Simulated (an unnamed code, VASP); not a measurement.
**GaAs in VASP and in the unnamed code**

File INCAR:

```
PREC = Accurate
ENCUT = 520
EDIFF = 1E-6
ISMEAR = -1
SIGMA = 0.01
LREAL = F
LASPH = T
NELM = 150
ALGO = Normal
ISIF = 2
LWAVE = F
LCHARG = T
LNONCOLLINEAR = T
MAGMOM = 0 0 0 0 0 0
LORBIT = 11
LSORBIT = T
GGA_COMPAT = F
LORBMOM = T
GGA = PS
LVHAR = T
NBANDS = 30
```

File KPOINTS:

```
regular mesh
0
Gamma
  8 8 8
```

File POSCAR:

```
GaAs
1.0
    0.0000000000      2.8290523326      2.8290523326
    2.8290523326      0.0000000000      2.8290523326
    2.8290523326      2.8290523326      0.0000000000
Ga As
1 1
Direct
    0.0017673763      0.0017673763      0.0017673763
    0.7500000000      0.7500000000      0.7500000000
```

Input for the unnamed code:

```yaml
crystal:
  lattice:
    - [0.0, 2.82905233261, 2.82905233261]
    - [2.82905233261, 0.0, 2.82905233261]
    - [2.82905233261, 2.82905233261, 0.0]
  atoms:
    - { symbol: Ga, position: [0.001767376284, 0.001767376284, 0.001767376284] }
    - { symbol: As, position: [0.75, 0.75, 0.75] }
kpoints:
  mp_grid: { grid: [8, 8, 8] }
scf:
  occupations: { method: fermi_dirac, width: 0.01 }
  convergence: { dr2_threshold: 1.0e-10 }
hamiltonian:
  xc: pbesol
  pseudopotentials: { kind: all_electron, lapw: { basis_error: 0.0005 } }
magnetization:
  noncollinear: true
  spin_orbit: true
output:
  forces: true
  stress: true
  eigenstates:
    kpoints:
      - [0.0, 0.0, 0.0]
      - [0.0, -0.5, 0.0]
      - [-0.5, 0.0, 0.0]
      - [0.0, 0.0, -0.5]
      - [-0.5, -0.5, -0.5]
      - [0.5, 0.5, 0.0]
      - [0.5, 0.0, 0.5]
      - [0.0, 0.5, 0.5]
  eigenvalues: true
```

Change from the starting cell: atom 1 moved by [0.01, 0.01, 0.01] A.

Alike in both runs: task single point; functional PBEsol; k mesh 8 × 8 × 8; occupations fermi-dirac, width 0.01 eV; non-collinear spin, spin-orbit coupling.

|  | VASP | unnamed code |
| --- | --- | --- |
| version | VASP 6.6.1 | unnamed code |
| potentials or method | VASP PAW PBE potentials, release 64 (Ga_d, As), cutoff 520 eV | all-electron LAPW |

|  | VASP | unnamed code | unnamed code less VASP |
| --- | --- | --- | --- |
| pressure (GPa) | 0.2 | 0.0 | -0.14 |
| traceless stress, the component that is largest in VASP (GPa) | -0.25 | -0.25 | +0.002 |
| rms of the force components (eV/Å) | 0.090 | 0.089 | -0.0005 |

VASP's potentials were made for PBE, not for PBEsol. Atom by atom the forces differ by 0.000 eV/Å (rms over components). The unnamed code ran all-electron here, and VASP with PAW potentials.

Run times:

|  | VASP | unnamed code |
| --- | --- | --- |
| wall time | not given | 244 s |
| run on | 1 core | 1 thread |
| processor | Intel Xeon 8259CL | Arm Neoverse V1 |
| launch command | `mpirun -np 1 vasp_ncl > vasp.out` | `dft run input.yaml --threads 1 --pin off --max-ram 3072MiB --backend cpu --events-out ev --progress --plain --runs-dir out` |

Each time is that of a single run on a shared host, so it is rough. A time includes anything else that the run computed. The unnamed code was a development build. These times show the scale of the cost.
